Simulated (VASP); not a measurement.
Here is a VASP 6.6.1 calculation.

Contents of INCAR:

```
ALGO = Normal ; EDIFF = 1E-7
ENCUT = 520 ; GGA = PE
ISIF = 2 ; ISMEAR = 0
LASPH = T ; LCHARG = F
LREAL = F ; LWAVE = F
NBANDS = 11 ; NELM = 100
PREC = Accurate ; SIGMA = 0.05
```

The input KPOINTS:

```
k-points
0
Gamma
  10 10 10
```

POSCAR

```
BP
1.0
   -0.0226900000      2.2690000000      2.2690000000
    2.2463100000      0.0000000000      2.2463100000
    2.2690000000      2.2690000000     -0.0226900000
B P
1 1
Direct
    0.0000000000      0.0000000000      0.0000000000
    0.7500000000      0.7500000000      0.7500000000
```

Potentials or basis: VASP PAW PBE potentials, release 64 (B, P).

Launch:

```console
$ cat potpaw_PBE.64/B/POTCAR potpaw_PBE.64/P/POTCAR > POTCAR
$ mpirun -np 1 vasp_std > vasp.out
```

(1) What does it give for the band gap on the k mesh?

(2) Estimate the largest force.

(3) Estimate the pressure.

Results:

(1) 1.19 eV, indirect (least direct gap 3.17 eV).

(2) 0.146 eV/Å.

(3) 1.0 GPa.

Caveat: the cell differs from its parent crystal (strain -0.0200 x Voigt [0, 0, 0, 0, 1, 0]).

Timing: the PBE single point behind this (2 atoms in its input) took 83 s of wall time on one MPI rank of AMD EPYC 7R13. The host was shared, so the time is rough.
